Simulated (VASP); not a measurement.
# MoS2 (P-3m1) in VASP: notebook

The runs below take MoS2 through single point, with PBE+D3(BJ).

Everything below comes from runs of VASP 6.6.1. Logs are shortened: lines on timing, memory, paths and dates and some standing lists are left out, and cuts for length are marked.

### 1 The cell of the first run

The typed cell holds 6 atoms: a = 3.244 Å, b = 3.244 Å, c = 11.007 Å, α = 90.00°, β = 90.00°, γ = 120.00°.

### 2 Single point, PBE+D3(BJ)

Contents of INCAR:

```
ALGO = Fast
EDIFF = 1E-6
ENCUT = 520
GGA = PE
ISIF = 2
ISMEAR = 0
IVDW = 12
LASPH = True
LCHARG = False
LREAL = False
LWAVE = False
NBANDS = 35
NELM = 80
PREC = Accurate
SIGMA = 0.05
```

Contents of KPOINTS:

```
k-points
0
Gamma
  12 12 4
```

Contents of POSCAR:

```
MoS2
1.0
    3.2438000000      0.0000000000      0.0000000000
   -1.6219000000      2.8092132048      0.0000000000
    0.0000000000      0.0000000000     11.0072000000
Mo S
2 4
Direct
    0.6666666667      0.3333333333      0.2501439769
    0.3333333333      0.6666666667      0.7498560231
    0.3333333333      0.6666666667      0.3795985159
    0.6666666667      0.3333333333      0.8793132861
    0.3333333333      0.6666666667      0.1206867139
    0.6666666667      0.3333333333      0.6204014841
```

Potentials or basis: VASP PAW PBE potentials, release 64 (Mo_sv, S).

Command:

```sh
$ cat potpaw_PBE.64/Mo_sv/POTCAR potpaw_PBE.64/S/POTCAR > POTCAR
$ mpirun -np 1 vasp_std > vasp.out
```

OUTCAR:

```text
EDIFF = 1E-6
   ENCUT = 520
   GGA = PE
   ISIF = 2
   ISMEAR = 0
   IVDW = 12
   LASPH = True
   LREAL = False
   NELM = 80
   PREC = Accurate
 IVDW          = 12

 ion  position               nearest neighbor table
   1  0.667  0.333  0.250-   3 2.35   3 2.35   3 2.35   5 2.35   5 2.35   5 2.35
   2  0.333  0.667  0.750-   6 2.35   6 2.35   6 2.35   4 2.35   4 2.35   4 2.35
   3  0.333  0.667  0.380-   1 2.35   1 2.35   1 2.35
   4  0.667  0.333  0.879-   2 2.35   2 2.35   2 2.35
   5  0.333  0.667  0.121-   1 2.35   1 2.35   1 2.35
   6  0.667  0.333  0.620-   2 2.35   2 2.35   2 2.35

  LATTYP: Found a hexagonal cell.
 ALAT       =     3.2438000000
 C/A-ratio  =     3.3933041495

  Lattice vectors:

 A1 = (   3.2438000000,   0.0000000000,   0.0000000000)
 A2 = (  -1.6219000000,   2.8092132048,   0.0000000000)
 A3 = (   0.0000000000,   0.0000000000,  11.0072000000)

Analysis of symmetry for initial positions (statically):
=====================================================================
 Subroutine PRICEL returns:
 Original cell was already a primitive cell.

 Routine SETGRP: Setting up the symmetry group for a
 hexagonal supercell.

 Subroutine GETGRP returns: Found 12 space group operations
 (whereof 12 operations were pure point group operations)
 out of a pool of 24 trial point group operations.

The static configuration has the point symmetry D_3d.

Analysis of symmetry for dynamics (positions and initial velocities):
=====================================================================
 Subroutine PRICEL returns:
 Original cell was already a primitive cell.

 Routine SETGRP: Setting up the symmetry group for a
 hexagonal supercell.

 Subroutine GETGRP returns: Found 12 space group operations
 (whereof 12 operations were pure point group operations)
 out of a pool of 24 trial point group operations.

The dynamic configuration has the point symmetry D_3d.

 Subroutine INISYM returns: Found 12 space group operations
 (whereof 12 operations are pure point group operations),
 and found     1 'primitive' translations

----------------------------------------------------------------------------------------

                                     Primitive cell

[... 97 lines left out ...]
   NELM   =     80;   NELMIN=  2; NELMDL= -5     # of ELM steps
   EDIFF  = 0.1E-05   stopping-criterion for ELM
   LREAL  =      F    real-space projection
   EDIFFG = 0.1E-04   stopping-criterion for IOM
   NSW    =      0    number of steps for IOM
   IBRION =     -1    ionic relax: 0-MD 1-quasi-New 2-CG
   NFREE  =      0    steps in history (QN), initial steepest desc. (CG)
   ISIF   =      2    stress and relaxation
   ISYM   =      2    0-nonsym 1-usesym 2-fastsym
   POTIM  = 0.5000    time-step for ionic-motion
   TEBEG  =    0.0;   TEEND  =   0.0 temperature during run
   PSTRESS=    0.0 pullay stress
   NELECT =      52.0000    total number of electrons
   NUPDOWN=      -1.0000    fix difference up-down
   EMIN   =  10.00;   EMAX   =-10.00  energy-range for DOS
   EFERMI =   0.00;   METHOD = LEGACY
   ISMEAR =     0;   SIGMA  =   0.05  broadening in eV -4-tet -1-fermi 0-gaus
   EFERMI_NEDOS =   21; number of points for ismear=-14 and -15
   IALGO  =     68    algorithm
   IMIX   =      4    mixing-type and parameters
     AMIX     =   0.40;   BMIX     =  1.00
     AMIX_MAG =   1.60;   BMIX_MAG =  1.00
  volume/ion in A,a.u.               =      16.72       112.81
  Fermi-wavevector in a.u.,A,eV,Ry     =   1.315136  2.485247 23.532409  1.729583
  Thomas-Fermi vector in A             =   2.445340
   LORBIT       =      0    0 simple, 1 ext, 2 COOP (PROOUT), +10 PAW based schemes
   GGA     = PE    functional components
   LHFCALC =     F    Hartree Fock is set to
   AEXX    =    0.0000 exact exchange contribution
   IVDW    =    12    specifies the selected vdW correction
   LEPSILON=     F    determine dielectric tensor
   LRPA    =     F    only Hartree local field effects (RPA)
 non-spin polarized calculation
 RMM-DIIS sequential band-by-band and
 Gauss-broadening in eV      SIGMA  =   0.05
  energy-cutoff  :      520.00
  volume of cell :      100.30
 maximum number of plane-waves:      2736
   NGX = 13   NGY = 13   NGZ = 41

 number of electron      52.0000001 magnetization

 Free energy of the ion-electron system (eV)
  ---------------------------------------------------
  ext. energy  EPLUGINS =         0.00000000
  ---------------------------------------------------
  free energy    TOTEN  =       -42.73323144 eV

  energy without entropy =      -42.73176470  energy(sigma->0) =      -42.73249807

 E-fermi :   8.7691     XC(G=0): -11.1971

 val. band max:        8.7556261261   @ k =   0.3333   0.3333   0.5000
 cond. band min:       8.8333523746   @ k =   0.0000   0.0000   0.2500
 fundamental gap:      0.0777262485
 Fermi energy:         8.7690848139

 k-point     1 :       0.0000    0.0000    0.0000
  band No.  band energies     occupation
      1     -53.1118      2.00000
      2     -53.1118      2.00000
      3     -27.2325      2.00000
      4     -27.2320      2.00000
      5     -27.1532      2.00000
      6     -27.1532      2.00000
[... 901 lines left out ...]
     34      11.1605      0.00000
     35      14.9619      0.00000

 [... further k-points ...]

------------------------ aborting loop because EDIFF is reached ----------------------------------------

 Edisp (eV)   -2.72406

 E8    (eV) :    -1.0988

  FORCE on cell =-STRESS in cart. coord.  units (eV):
  Direction    XX          YY          ZZ          XY          YZ          ZX
  --------------------------------------------------------------------------------------
  -------------------------------------------------------------------------------------
  Total      -0.15374    -0.15374    14.72032    -0.00000     0.00000     0.00000
  in kB      -2.45578    -2.45578   235.13226    -0.00000     0.00000     0.00000
  external pressure =       76.74 kB  Pullay stress =        0.00 kB

 VOLUME and BASIS-vectors are now :
 -----------------------------------------------------------------------------
  energy-cutoff  :      520.00
  volume of cell :      100.30
      direct lattice vectors                 reciprocal lattice vectors
     3.243800000  0.000000000  0.000000000     0.308280412  0.177985779  0.000000000
    -1.621900000  2.809213205  0.000000000     0.000000000  0.355971558  0.000000000
     0.000000000  0.000000000 11.007200000     0.000000000  0.000000000  0.090849626

 POSITION                                       TOTAL-FORCE (eV/Angst)
 -----------------------------------------------------------------------------------
      1.62190      0.93640      2.75338        -0.000000      0.000000     -0.002102
     -0.00000      1.87281      8.25382         0.000000     -0.000000      0.002102
     -0.00000      1.87281      4.17832         0.000000     -0.000000      2.020992
      1.62190      0.93640      9.67878         0.000000      0.000000      2.028691
     -0.00000      1.87281      1.32842         0.000000      0.000000     -2.028691
      1.62190      0.93640      6.82888         0.000000     -0.000000     -2.020992
 -----------------------------------------------------------------------------------
    total drift:                               -0.000000      0.000000      0.000000

  FREE ENERGIE OF THE ION-ELECTRON SYSTEM (eV)
  ---------------------------------------------------
  free  energy   TOTEN  =       -45.4572955256 eV

  energy  without entropy=      -45.4558287857  energy(sigma->0) =      -45.45656216
```

Wall time 7.1 min (1 thread of Oxide Virtual Turin-like, shared host); peak memory 0.31 GiB.

Results:

| Property | Result |
| --- | --- |
| Free energy | -45.4573 eV |
| Pressure | 7.7 GPa |
| Largest force | 2.029 eV/Å |
| Band gap on the k mesh | zero (bands 26 and 27 overlap by 0.43 eV) |
| Dispersion energy per atom | -0.454 eV |

Forces in eV/Å, atoms in the order of the input:
```
Mo   0.000  0.000 -0.002
Mo   0.000  0.000  0.002
S    0.000  0.000  2.021
S    0.000  0.000  2.029
S    0.000  0.000 -2.029
S    0.000  0.000 -2.021
```

Stress tensor (GPa, compression positive):
```
-0.25  0.00  0.00
 0.00 -0.25  0.00
 0.00  0.00 23.51
```

Caveat: the stress differs along the axes, from -0 to 24 GPa; forces of over 1 eV/Å act on the atoms, so gaps and moduli don't describe the material at rest.

### 3 Single point, PBE+D3(BJ)

Contents of INCAR:

```
PREC     = Accurate       # precision mode
ENCUT    = 520            # plane-wave cutoff, eV
EDIFF    = 1E-6           # SCF threshold, eV
ISMEAR   = 0              # smearing method
SIGMA    = 0.05           # smearing width, eV
LREAL    = F              # projectors in reciprocal space
LASPH    = T              # aspherical terms in the spheres
NELM     = 60             # most SCF steps
ALGO     = Fast           # electronic algorithm
ISIF     = 2              # what is computed and relaxed
LWAVE    = F              # write WAVECAR
LCHARG   = T              # write CHGCAR
GGA      = PE             # functional
IVDW     = 12             # dispersion correction
LELF     = T              # ELF
LVHAR    = T            
NBANDS   = 35             # bands
```

Contents of KPOINTS:

```
Automatic mesh
0
Gamma
  12 12 4
```

Changes to POSCAR since step 2:

```diff
@@ -2,5 +2,5 @@
 1.0
-    3.2438000000      0.0000000000      0.0000000000
-   -1.6219000000      2.8092132048      0.0000000000
-    0.0000000000      0.0000000000     11.0072000000
+    3.2123000000      0.0000000000      0.0000000000
+   -1.6061500000      2.7819334046      0.0000000000
+    0.0000000000      0.0000000000     11.2249000000
 Mo S
```

Potentials or basis: VASP PAW PBE potentials, release 64 (Mo_sv, S).

Command:

```sh
$ cat potpaw_PBE.64/Mo_sv/POTCAR potpaw_PBE.64/S/POTCAR > POTCAR
$ mpirun -np 1 vasp_std > vasp.out
```

Run time: 5.5 min. Hardware: 1 thread of Oxide Virtual Turin-like, shared host; peak memory 0.31 GiB.

It converged, with:

```yaml
Free_energy: -45.7193 eV
Pressure: 7.2 GPa
Largest_force: 1.722 eV/Å
Band_gap_on_the_k_mesh: zero (bands 26 and 27 overlap by 0.12 eV)
Dispersion_energy_per_atom: -0.454 eV
```

Forces in eV/Å, atoms in the order of the input:
```
Mo   0.000  0.000 -0.002
Mo   0.000  0.000  0.002
S    0.000  0.000  1.715
S    0.000  0.000  1.722
S    0.000  0.000 -1.722
S    0.000  0.000 -1.715
```

Stress tensor (GPa, compression positive):
```
 0.93  0.00  0.00
 0.00  0.93  0.00
 0.00  0.00 19.69
```

Levels at points of the mesh, in eV from the Fermi level:
```csv
k point,band 22,band 23,band 24,band 25,band 26,band 27,band 28,band 29,band 30,band 31
"(0.00, 0.00, 0.00)",-3.14,-3.14,-1.13,-0.66,0.15,1.50,1.50,1.52,1.52,1.85
"(0.50, 0.00, 0.00)",-2.80,-2.51,-2.44,-2.08,-1.64,0.79,0.91,1.33,1.52,2.55
"(0.00, 0.00, 0.50)",-3.20,-2.58,-2.58,-0.02,-0.02,1.50,1.50,1.50,1.50,2.06
"(0.50, 0.00, 0.50)",-2.83,-2.62,-2.62,-1.80,-1.80,0.84,0.84,1.44,1.44,2.97
```

Caveat: the stress differs along the axes, from 1 to 20 GPa; forces of over 1 eV/Å act on the atoms, so gaps and moduli don't describe the material at rest.

### 4 Single point, PBE+D3(BJ)

This run uses another cell than the first one, of 17.04 Å³/atom.

Contents of INCAR:

```
SYSTEM = MoS2
  PREC = Accurate
  ENCUT = 520
  EDIFF = 1E-6
  ISMEAR = 0
  SIGMA = 0.05
  LREAL = .FALSE.
  LASPH = .TRUE.
  NELM = 60
  ALGO = Fast
  ISIF = 2
  LWAVE = .FALSE.
  LCHARG = .FALSE.
  GGA = PE
  IVDW = 12
  NBANDS = 35
```

Contents of KPOINTS:

```
Automatic mesh
0
G
  12 12 4
  0 0 0
```

Changes to POSCAR since step 3:

```diff
@@ -2,5 +2,5 @@
 1.0
-    3.2123000000      0.0000000000      0.0000000000
-   -1.6061500000      2.7819334046      0.0000000000
-    0.0000000000      0.0000000000     11.2249000000
+    3.2753000000      0.0000000000      0.0000000000
+   -1.6376500000      2.8364930050      0.0000000000
+    0.0000000000      0.0000000000     11.0072000000
 Mo S
```

Command:

```sh
$ cat potpaw_PBE.64/Mo_sv/POTCAR potpaw_PBE.64/S/POTCAR > POTCAR
$ mpirun -np 1 vasp_std > vasp.out
```

It took 4.9 min on 1 thread of Oxide Virtual Turin-like, shared host; peak memory 0.31 GiB.

The run converged. Its results:

```yaml
Free_energy: -45.4338 eV
Pressure: 4.4 GPa
Largest_force: 1.761 eV/Å
Band_gap_on_the_k_mesh: zero (bands 26 and 27 overlap by 0.47 eV)
Dispersion_energy_per_atom: -0.445 eV
```

Forces in eV/Å, atoms in the order of the input:
```
Mo   0.000  0.000 -0.002
Mo   0.000  0.000  0.002
S    0.000  0.000  1.754
S    0.000  0.000  1.761
S    0.000  0.000 -1.761
S    0.000  0.000 -1.754
```

Stress tensor (GPa, compression positive):
```
-3.68  0.00  0.00
 0.00 -3.68  0.00
 0.00  0.00 20.60
```

Levels at points of the mesh, in eV from the Fermi level:
```tsv
k point	band 22	band 23	band 24	band 25	band 26	band 27	band 28	band 29	band 30	band 31
(0.00, 0.00, 0.00)	-3.06	-3.06	-0.65	-0.15	0.42	1.57	1.57	1.57	1.57	1.94
(0.50, 0.00, 0.00)	-2.61	-2.46	-2.08	-1.91	-1.35	0.76	0.90	1.26	1.39	2.67
(0.00, 0.00, 0.50)	-3.13	-2.08	-2.08	0.33	0.33	1.55	1.55	1.55	1.55	2.18
(0.50, 0.00, 0.50)	-2.64	-2.48	-2.47	-1.52	-1.52	0.82	0.82	1.33	1.33	3.11
```

Caveat: the stress differs along the axes, from -4 to 21 GPa; forces of over 1 eV/Å act on the atoms, so gaps and moduli don't describe the material at rest.

### 5 Single point, PBE+D3(BJ)

This run uses another cell than the first one, of 17.05 Å³/atom.

Contents of INCAR:

```
SYSTEM = MoS2
PREC = Accurate
ENCUT = 520
EDIFF = 1E-6
ISMEAR = 0
SIGMA = 0.05
LREAL = .False.
LASPH = .True.
NELM = 100
ALGO = Fast
ISIF = 2
LWAVE = .False.
LCHARG = .False.
GGA = PE
IVDW = 12
NBANDS = 35
```

Contents of KPOINTS:

```
Automatic mesh
0
Gamma
  12 12 4
  0 0 0
```

Changes to POSCAR since step 4:

```diff
@@ -2,5 +2,5 @@
 1.0
-    3.2753000000      0.0000000000      0.0000000000
-   -1.6376500000      2.8364930050      0.0000000000
-    0.0000000000      0.0000000000     11.0072000000
+    3.2438000000      0.0000000000      0.0000000000
+   -1.6219000000      2.8092132048      0.0000000000
+    0.0000000000      0.0000000000     11.2249000000
 Mo S
```

Command:

```sh
$ cat potpaw_PBE.64/Mo_sv/POTCAR potpaw_PBE.64/S/POTCAR > POTCAR
$ mpirun -np 1 vasp_std > vasp.out
```

It took 7.5 min on 1 thread of Oxide Virtual Turin-like, shared host; peak memory 0.31 GiB.

The run converged. Its results:

| Property | Result |
| --- | --- |
| Free energy | -45.7094 eV |
| Pressure | 3.9 GPa |
| Largest force | 1.474 eV/Å |
| Band gap on the k mesh | zero (bands 26 and 27 overlap by 0.19 eV) |
| Dispersion energy per atom | -0.445 eV |

Forces in eV/Å, atoms in the order of the input:
```
Mo   0.000  0.000 -0.002
Mo   0.000  0.000  0.002
S    0.000  0.000  1.468
S    0.000  0.000  1.474
S    0.000  0.000 -1.474
S    0.000  0.000 -1.468
```

Stress tensor (GPa, compression positive):
```
-2.61  0.00  0.00
 0.00 -2.61  0.00
 0.00  0.00 16.98
```

Levels at points of the mesh, in eV from the Fermi level:
```csv
k point,band 24,band 25,band 26,band 27,band 28,band 29
"(0.00, 0.00, 0.00)",-0.97,-0.53,0.21,1.51,1.51,1.53
"(0.50, 0.00, 0.00)",-2.37,-1.99,-1.53,0.78,0.89,1.30
"(0.00, 0.00, 0.50)",-2.40,0.06,0.06,1.50,1.50,1.50
"(0.50, 0.00, 0.50)",-2.59,-1.69,-1.69,0.83,0.83,1.39
```

Caveat: the stress differs along the axes, from -3 to 17 GPa; forces of over 1 eV/Å act on the atoms, so gaps and moduli don't describe the material at rest.

### 6 Overview

| cell | gap on the mesh (eV) | pressure (GPa) | largest force (eV/Å) |
| --- | --- | --- | --- |
| a = 3.244, b = 3.244, c = 11.007 Å, angles 90.0, 90.0, 120.0°, 6 atoms | none | 7.7 | 2.03 |
| a = 3.212, b = 3.212, c = 11.225 Å, angles 90.0, 90.0, 120.0°, 6 atoms | none | 7.2 | 1.72 |
| a = 3.275, b = 3.275, c = 11.007 Å, angles 90.0, 90.0, 120.0°, 6 atoms | none | 4.4 | 1.76 |
| a = 3.244, b = 3.244, c = 11.225 Å, angles 90.0, 90.0, 120.0°, 6 atoms | none | 3.9 | 1.47 |

Alike in all rows: task single point; level PBE+D3(BJ); potentials or basis VASP PAW PBE potentials, release 64 (Mo_sv, S); no spin polarisation; k mesh 12 × 12 × 4; cutoff (eV) 520; smearing gaussian 0.05 eV.

Caveats: forces of over 1 eV/Å act on the atoms, so gaps and moduli don't describe the material at rest; the stress differs along the axes, from -0 to 24 GPa (at least some runs); the stress differs along the axes, from 1 to 20 GPa (at least some runs); the stress differs along the axes, from -4 to 21 GPa (at least some runs); the stress differs along the axes, from -3 to 17 GPa (at least some runs).

Absolute energies hang on the potentials; compare differences alone.

The gap in the log of VASP goes by the Fermi energy; the results here count the filled bands.